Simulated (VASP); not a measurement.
# HfTeSe in VASP: single point with HSE06

Aim: the single point of HfTeSe with HSE06.

All numbers are computed with VASP 6.6.1; they aren't measurements. Logs are shortened: lines on timing, memory, paths and dates and some standing lists are left out, and cuts for length are marked.

## Step 1: The cell of the first run

The cell holds a slab with vacuum, 3 atoms: a = 4.009 Å, b = 4.009 Å, c = 31.080 Å, α = 90.00°, β = 90.00°, γ = 120.00°.

## Step 2: Single point, HSE06 (strain +3.0%)

Contents of POSCAR:

```
HfTeSe
1.0
    4.0092979006      0.0000000000      0.0000000000
   -2.0046489503      3.4721538333      0.0000000000
    0.0000000000      0.0000000000     31.0796454928
Hf Se Te
1 1 1
Direct
    0.0000000000      0.0000000000      0.2936674872
    0.3333333333      0.6666666667      0.3385048574
    0.6666666667      0.3333333333      0.2365634333
```

Contents of INCAR.step1:

```
ALGO = Normal ; DIPOL = 0.5 0.5 0.290
EDIFF = 1E-5 ; ENCUT = 400
GGA = PE ; GGA_COMPAT = False
IDIPOL = 3 ; ISIF = 2
ISMEAR = 0 ; LASPH = True
LCHARG = False ; LDIPOL = True
LREAL = False ; LWAVE = True
NBANDS = 18 ; NELM = 120
NELMDL = -8 ; PREC = Accurate
SIGMA = 0.01
```

Contents of INCAR.step2:

```
ALGO = Normal ; DIPOL = 0.5 0.5 0.290
EDIFF = 1E-6 ; ENCUT = 400
GGA = PE ; GGA_COMPAT = False
HFSCREEN = 0.2079 ; IDIPOL = 3
ISIF = 2 ; ISMEAR = 0
ISTART = 1 ; LASPH = True
LCHARG = False ; LDIPOL = True
LHFCALC = True ; LREAL = False
LWAVE = False ; NBANDS = 18
NELM = 120 ; PREC = Accurate
PRECFOCK = Normal ; SIGMA = 0.01
```

Contents of KPOINTS:

```
k-points
0
Gamma
  6 6 1
```

Potentials or basis: VASP PAW PBE potentials, release 64 (Hf_pv, Se, Te).

Run with:

```
$ cat potpaw_PBE.64/Hf_pv/POTCAR potpaw_PBE.64/Se/POTCAR potpaw_PBE.64/Te/POTCAR > POTCAR
$ cp INCAR.step1 INCAR
$ mpirun -np 1 vasp_std > vasp.out
$ cp INCAR.step2 INCAR
$ mpirun -np 1 vasp_std > vasp.out
```

OUTCAR:

```text
EDIFF = 1E-6
   ENCUT = 400
   GGA = PE
   HFSCREEN = 0.2079
   ISIF = 2
   ISMEAR = 0
   ISTART = 1
   LASPH = True
   LHFCALC = True
   LREAL = False
   NELM = 120
   PREC = Accurate
   PRECFOCK = Normal

 ion  position               nearest neighbor table
   1  0.000  0.000  0.294-   2 2.70   2 2.70   2 2.70   3 2.92   3 2.92   3 2.92
   2  0.333  0.667  0.339-   1 2.70   1 2.70   1 2.70
   3  0.667  0.333  0.237-   1 2.92   1 2.92   1 2.92

  LATTYP: Found a hexagonal cell.
 ALAT       =     4.0092979006
 C/A-ratio  =     7.7518922922

  Lattice vectors:

 A1 = (   4.0092979006,   0.0000000000,   0.0000000000)
 A2 = (  -2.0046489503,   3.4721538333,   0.0000000000)
 A3 = (   0.0000000000,   0.0000000000,  31.0796454928)

Analysis of symmetry for initial positions (statically):
=====================================================================
 Subroutine PRICEL returns:
 Original cell was already a primitive cell.

 Routine SETGRP: Setting up the symmetry group for a
 hexagonal supercell.

 Subroutine GETGRP returns: Found  6 space group operations
 (whereof  6 operations were pure point group operations)
 out of a pool of 24 trial point group operations.

The static configuration has the point symmetry C_3v.

Analysis of symmetry for dynamics (positions and initial velocities):
=====================================================================
 Subroutine PRICEL returns:
 Original cell was already a primitive cell.

 Routine SETGRP: Setting up the symmetry group for a
 hexagonal supercell.

 Subroutine GETGRP returns: Found  6 space group operations
 (whereof  6 operations were pure point group operations)
 out of a pool of 24 trial point group operations.

The dynamic configuration has the point symmetry C_3v.

 Subroutine INISYM returns: Found  6 space group operations
 (whereof  6 operations are pure point group operations),
 and found     1 'primitive' translations

----------------------------------------------------------------------------------------

                                     Primitive cell

  volume of cell :     432.6566

  direct lattice vectors                    reciprocal lattice vectors
     4.009297901  0.000000000  0.000000000     0.249420229  0.144002836  0.000000000
[... 81 lines left out ...]
   NELECT =      22.0000    total number of electrons
   NUPDOWN=      -1.0000    fix difference up-down
   EMIN   =  10.00;   EMAX   =-10.00  energy-range for DOS
   EFERMI =   0.00;   METHOD = LEGACY
   ISMEAR =     0;   SIGMA  =   0.01  broadening in eV -4-tet -1-fermi 0-gaus
   EFERMI_NEDOS =   21; number of points for ismear=-14 and -15
   IALGO  =     38    algorithm
   IMIX   =      1    mixing-type and parameters
     AMIX     =   0.40;   BMIX     =  1.00
     AMIX_MAG =   1.60;   BMIX_MAG =  1.00
  volume/ion in A,a.u.               =     144.22       973.24
  Fermi-wavevector in a.u.,A,eV,Ry     =   0.606505  1.146129  5.004885  0.367849
  Thomas-Fermi vector in A             =   1.660624
   LORBIT       =      0    0 simple, 1 ext, 2 COOP (PROOUT), +10 PAW based schemes
   GGA     = PE    functional components
   LHFCALC =     T    Hartree Fock is set to
   PRECFOCK=normal    Normal, Fast or Accurate (Low or Medium for compatibility)
   ENCUT4O =  -1.0   cutoff for four orbital integrals eV
   NKREDX  =     1    reduce k-point grid by
   NKREDY  =     1    reduce k-point grid by
   NKREDZ  =     1    reduce k-point grid by
   AEXX    =    0.2500 exact exchange contribution
   HFSCREEN=    0.2079 screening length (either q_TF or 0.3 A-1)
   HFSCREENC=   0.2079 screening length for correlation (either q_TF or 0.3 A-1)
   ENCUTFOCK=  -1.0 apply spherical cutoff to Coloumb kernel
   IVDW    =     0    specifies the selected vdW correction
   LEPSILON=     F    determine dielectric tensor
   LRPA    =     F    only Hartree local field effects (RPA)
 non-spin polarized calculation
 Gauss-broadening in eV      SIGMA  =   0.01
  energy-cutoff  :      400.00
  volume of cell :      432.66
 maximum number of plane-waves:      7973
 NGX is ok and might be reduce to    28
  NGX = 20; NGY = 20; NGZ =160

 number of electron      22.0000001 magnetization

 dipolmoment           0.000000      0.000000     -0.006189 electrons x Angstroem

 Free energy of the ion-electron system (eV)
  ---------------------------------------------------
  ext. energy  EPLUGINS =         0.00000000
  ---------------------------------------------------
  free energy    TOTEN  =       -23.36723930 eV

  energy without entropy =      -23.36723930  energy(sigma->0) =      -23.36723930

 E-fermi :  -3.5439     XC(G=0):  -1.8345

 val. band max:       -3.6339429117   @ k =   0.0000   0.0000   0.0000
 cond. band min:      -2.6590253275   @ k =   0.5000   0.0000   0.0000
 fundamental gap:      0.9749175842
 Fermi energy:        -3.5438500766

 k-point     1 :       0.0000    0.0000    0.0000
  band No.  band energies     occupation
      1     -37.7617      2.00000
      2     -37.7137      2.00000
      3     -37.7137      2.00000
      4     -18.1979      2.00000
      5     -15.6341      2.00000
      6      -8.3896      2.00000
[... 124 lines left out ...]
      5     -14.7331      2.00000
      6      -8.4349      2.00000
[... 10 lines left out ...]
     17       2.5960      0.00000
     18       3.9797      0.00000

------------------------ aborting loop because EDIFF is reached ----------------------------------------

 vacuum level on the upper side and lower side of the slab       (xc-potential included)        -0.037         0.041

  FORCE on cell =-STRESS in cart. coord.  units (eV):
  Direction    XX          YY          ZZ          XY          YZ          ZX
  --------------------------------------------------------------------------------------
  -------------------------------------------------------------------------------------
  Total       -2.2672082     -2.2672082     -0.3917505      0.0000000      0.0000000      0.0000000
  in kB       -8.3957336     -8.3957336     -1.4506972      0.0000000      0.0000000      0.0000000
  external PRESSURE =      -6.0807215 kB  Pullay stress =       0.0000000 kB

 VOLUME and BASIS-vectors are now :
 -----------------------------------------------------------------------------
  energy-cutoff  :      400.00
  volume of cell :      432.66
      direct lattice vectors                 reciprocal lattice vectors
     4.009297901  0.000000000  0.000000000     0.249420229  0.144002836  0.000000000
    -2.004648950  3.472153833  0.000000000     0.000000000  0.288005673  0.000000000
     0.000000000  0.000000000 31.079645493     0.000000000  0.000000000  0.032175399

 POSITION                                       TOTAL-FORCE (eV/Angst)
 -----------------------------------------------------------------------------------
      0.00000      0.00000      9.12708         0.000000     -0.000000     -0.058949
     -0.00000      2.31477     10.52061        -0.000000      0.000000     -0.077915
      2.00465      1.15738      7.35231         0.000000     -0.000000      0.136864
 -----------------------------------------------------------------------------------
    total drift:                                0.000000     -0.000000      0.000290

  FREE ENERGIE OF THE ION-ELECTRON SYSTEM (eV)
  ---------------------------------------------------
  free  energy   TOTEN  =       -23.3672392987 eV

  energy  without entropy=      -23.3672392987  energy(sigma->0) =      -23.36723930

 vacuum level on the upper side and lower side of the slab         1.811         1.892
```

It took 21 min on 1 thread of AMD EPYC 9R45 (Zen 5), shared host; peak memory 0.57 GiB.

What came out:

```
Free energy            : -23.3672 eV
Largest force          : 0.137 eV/Å
Band gap on the k mesh : 0.97 eV (least direct gap 1.54 eV)
```

Forces on the atoms (eV/Å):
```
Hf   0.000  0.000 -0.059
Se   0.000  0.000 -0.078
Te   0.000  0.000  0.137
```

Caveat: the cell differs from its parent crystal (strain +3.0%); the PAW data sets were made with another functional, which shifts forces and pressure a little; spin-orbit coupling is left out, which moves the levels of the heavy elements.
